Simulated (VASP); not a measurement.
# PtSe2 (P-3m1) in VASP: notebook, part 2 of 2

VASP 6.6.1. The steps go on from the part before.

## (4) Single point, PBE

This run uses another cell than the first one, of 21.08 Å³/atom.

Contents of INCAR:

```
SYSTEM = PtSe2
PREC = Accurate ; ENCUT = 500
EDIFF = 1E-6 ; ISMEAR = -1
SIGMA = 0.1 ; LREAL = .False.
LASPH = .True. ; NELM = 120
ALGO = Normal ; ISIF = 2
LWAVE = .False. ; LCHARG = .False.
GGA = PE ; NBANDS = 18
GGA_COMPAT = .False.
```

Contents of KPOINTS:

```
regular mesh
0
Gamma
  9 9 6
  0 0 0
```

Contents of POSCAR:

```
PtSe2
1.0
    3.7730056198      0.0000000000      0.0000000000
   -1.8865028099      3.2675191169      0.0000000000
    0.0000000000      0.0000000000      5.1286129021
Pt Se
1 2
Direct
    0.0000000000      0.0000000000      0.0000000000
    0.3333333333      0.6666666667      0.2500000000
    0.6666666667      0.3333333333      0.7500000000
```

Potentials or basis: VASP PAW PBE potentials, release 64 (Pt, Se).

The run is started by

```sh
$ cat potpaw_PBE.64/Pt/POTCAR potpaw_PBE.64/Se/POTCAR > POTCAR
$ mpirun -np 1 vasp_std > vasp.out
```

OUTCAR:

```text
SYSTEM = PtSe2
   PREC = Accurate
   ENCUT = 500
   EDIFF = 1E-6
   ISMEAR = -1
   LREAL = .False.
   LASPH = .True.
   NELM = 120
   ISIF = 2
   GGA = PE

 ion  position               nearest neighbor table
   1  0.000  0.000  0.000-   2 2.53   3 2.53   3 2.53   2 2.53   3 2.53   2 2.53
   2  0.333  0.667  0.250-   1 2.53   1 2.53   1 2.53
   3  0.667  0.333  0.750-   1 2.53   1 2.53   1 2.53

  LATTYP: Found a hexagonal cell.
 ALAT       =     3.7730056198
 C/A-ratio  =     1.3592910849

  Lattice vectors:

 A1 = (   3.7730056198,   0.0000000000,   0.0000000000)
 A2 = (  -1.8865028099,   3.2675191169,   0.0000000000)
 A3 = (   0.0000000000,   0.0000000000,   5.1286129021)

Analysis of symmetry for initial positions (statically):
=====================================================================
 Subroutine PRICEL returns:
 Original cell was already a primitive cell.

 Routine SETGRP: Setting up the symmetry group for a
 hexagonal supercell.

 Subroutine GETGRP returns: Found 12 space group operations
 (whereof 12 operations were pure point group operations)
 out of a pool of 24 trial point group operations.

The static configuration has the point symmetry D_3d.

Analysis of symmetry for dynamics (positions and initial velocities):
=====================================================================
 Subroutine PRICEL returns:
 Original cell was already a primitive cell.

 Routine SETGRP: Setting up the symmetry group for a
 hexagonal supercell.

 Subroutine GETGRP returns: Found 12 space group operations
 (whereof 12 operations were pure point group operations)
 out of a pool of 24 trial point group operations.

The dynamic configuration has the point symmetry D_3d.
[... 113 lines left out ...]
   NUPDOWN=      -1.0000    fix difference up-down
   EMIN   =  10.00;   EMAX   =-10.00  energy-range for DOS
   EFERMI =   0.00;   METHOD = LEGACY
   ISMEAR =    -1;   SIGMA  =   0.10  broadening in eV -4-tet -1-fermi 0-gaus
   EFERMI_NEDOS =   21; number of points for ismear=-14 and -15
   IALGO  =     38    algorithm
   IMIX   =      4    mixing-type and parameters
     AMIX     =   0.40;   BMIX     =  1.00
     AMIX_MAG =   1.60;   BMIX_MAG =  1.00
  volume/ion in A,a.u.               =      21.08       142.23
  Fermi-wavevector in a.u.,A,eV,Ry     =   1.151456  2.175936 18.039286  1.325850
  Thomas-Fermi vector in A             =   2.288113
   LORBIT       =      0    0 simple, 1 ext, 2 COOP (PROOUT), +10 PAW based schemes
   GGA     = PE    functional components
   LHFCALC =     F    Hartree Fock is set to
   AEXX    =    0.0000 exact exchange contribution
   IVDW    =     0    specifies the selected vdW correction
   LEPSILON=     F    determine dielectric tensor
   LRPA    =     F    only Hartree local field effects (RPA)
 non-spin polarized calculation
  energy-cutoff  :      500.00
  volume of cell :       63.23
 maximum number of plane-waves:      1632
   NGX = 13   NGY = 13   NGZ = 19

 number of electron      21.9999997 magnetization

 Free energy of the ion-electron system (eV)
  ---------------------------------------------------
  ext. energy  EPLUGINS =         0.00000000
  ---------------------------------------------------
  free energy    TOTEN  =       -14.26602780 eV

  energy without entropy =      -14.24455978  energy(sigma->0) =      -14.25529379

 E-fermi :   5.9696     XC(G=0): -10.4416

 val. band max:        5.7971278921   @ k =   0.0000   0.2222   0.1667
 cond. band min:       5.9943502502   @ k =   0.1111   0.0000   0.0000
 fundamental gap:      0.1972223581
 Fermi energy:         5.9696091239

 k-point     1 :       0.0000    0.0000    0.0000
  band No.  band energies     occupation
      1      -9.3626      2.00000
      2      -6.7685      2.00000
      3      -0.8552      2.00000
      4      -0.1613      2.00000
      5      -0.1613      2.00000
      6       2.2043      2.00000
[... 481 lines left out ...]
      5       0.5501      2.00000
      6       1.0092      2.00000
[... 10 lines left out ...]
     17      13.7851      0.00000
     18      15.5302      0.00000

 [... further k-points ...]

------------------------ aborting loop because EDIFF is reached ----------------------------------------

  FORCE on cell =-STRESS in cart. coord.  units (eV):
  Direction    XX          YY          ZZ          XY          YZ          ZX
  --------------------------------------------------------------------------------------
  -------------------------------------------------------------------------------------
  Total        0.8497543      0.8497545      0.7491286      0.0000000      0.0000000     -0.0000000
  in kB       21.5326973     21.5327026     18.9828510      0.0000000      0.0000000     -0.0000000
  external PRESSURE =      20.6827503 kB  Pullay stress =       0.0000000 kB

 VOLUME and BASIS-vectors are now :
 -----------------------------------------------------------------------------
  energy-cutoff  :      500.00
  volume of cell :       63.23
      direct lattice vectors                 reciprocal lattice vectors
     3.773005620  0.000000000  0.000000000     0.265040687  0.153021293  0.000000000
    -1.886502810  3.267519117  0.000000000     0.000000000  0.306042586  0.000000000
     0.000000000  0.000000000  5.128612902     0.000000000  0.000000000  0.194984496

 POSITION                                       TOTAL-FORCE (eV/Angst)
 -----------------------------------------------------------------------------------
      0.00000      0.00000      0.00000         0.000000      0.000000      0.000000
     -0.00000      2.17835      1.28215         0.000000      0.000000      0.109764
      1.88650      1.08917      3.84646        -0.000000     -0.000000     -0.109764
 -----------------------------------------------------------------------------------
    total drift:                               -0.000000     -0.000000     -0.000000

  FREE ENERGIE OF THE ION-ELECTRON SYSTEM (eV)
  ---------------------------------------------------
  free  energy   TOTEN  =       -14.2660278016 eV

  energy  without entropy=      -14.2445597845  energy(sigma->0) =      -14.25529379
```

stdout:

```text
POSCAR found type information on POSCAR PtSe
 POSCAR found :  2 types and       3 ions
 scaLAPACK will be used
 LDA part: xc-table for (Slater+PW92), standard interpolation
 POSCAR, INCAR and KPOINTS ok, starting setup
 FFT: planning ... GRIDC
 FFT: planning ... GRID_SOFT
 FFT: planning ... GRID
 WAVECAR not read
 entering main loop
```

It took 38 s on 1 thread of Intel Xeon 8481C, shared host; peak memory 0.22 GiB.

What came out:

| Item | Value |
| --- | --- |
| Free energy | -14.2660 eV |
| Pressure | 2.1 GPa |
| Largest force | 0.110 eV/Å |
| Band gap on the k mesh | zero (bands 11 and 12 overlap by 0.37 eV) |

Forces on the atoms (eV/Å):
```
Pt   0.000  0.000  0.000
Se   0.000  0.000  0.110
Se   0.000  0.000 -0.110
```

Stress tensor (GPa, compression positive):
```
2.15 0.00 0.00
0.00 2.15 0.00
0.00 0.00 1.90
```

Levels at points of the mesh, in eV from the Fermi level:
| k point | band 7 | band 8 | band 9 | band 10 | band 11 | band 12 | band 13 | band 14 | band 15 | band 16 |
| --- | --- | --- | --- | --- | --- | --- | --- | --- | --- | --- |
| (0.00, 0.00, 0.00) | -3.77 | -2.43 | -0.99 | -0.99 | 0.42 | 1.43 | 1.43 | 3.74 | 3.97 | 7.33 |
| (0.00, 0.00, 0.50) | -3.79 | -2.77 | -1.69 | -1.41 | -1.41 | 2.21 | 2.21 | 4.86 | 6.10 | 6.80 |

Caveat: spin-orbit coupling is left out, which moves the levels of the heavy elements.

## (5) Overview

| cell | gap on the mesh (eV) | pressure (GPa) | largest force (eV/Å) |
| --- | --- | --- | --- |
| a = 3.622, b = 3.622, c = 4.923 Å, angles 90.0, 90.0, 120.0°, 3 atoms | none | 22.1 | 1.81 |
| a = 3.821, b = 3.821, c = 5.194 Å, angles 90.0, 90.0, 120.0°, 3 atoms | none | -2.1 | 0.29 |
| a = 3.773, b = 3.773, c = 5.129 Å, angles 90.0, 90.0, 120.0°, 3 atoms | none | 2.1 | 0.11 |

Alike in all rows: task single point; level PBE; potentials or basis VASP PAW PBE potentials, release 64 (Pt, Se); no spin polarisation; k mesh 9 × 9 × 6; cutoff (eV) 500; smearing fermi-dirac 0.1 eV.

Caveats: spin-orbit coupling is left out, which moves the levels of the heavy elements; the stress differs along the axes, from 17 to 25 GPa (at least some runs); forces of over 1 eV/Å act on the atoms, so gaps and moduli don't describe the material at rest (at least some runs).

Absolute energies hang on the potentials; compare differences alone.

The gap in the log of VASP goes by the Fermi energy; the results here count the filled bands.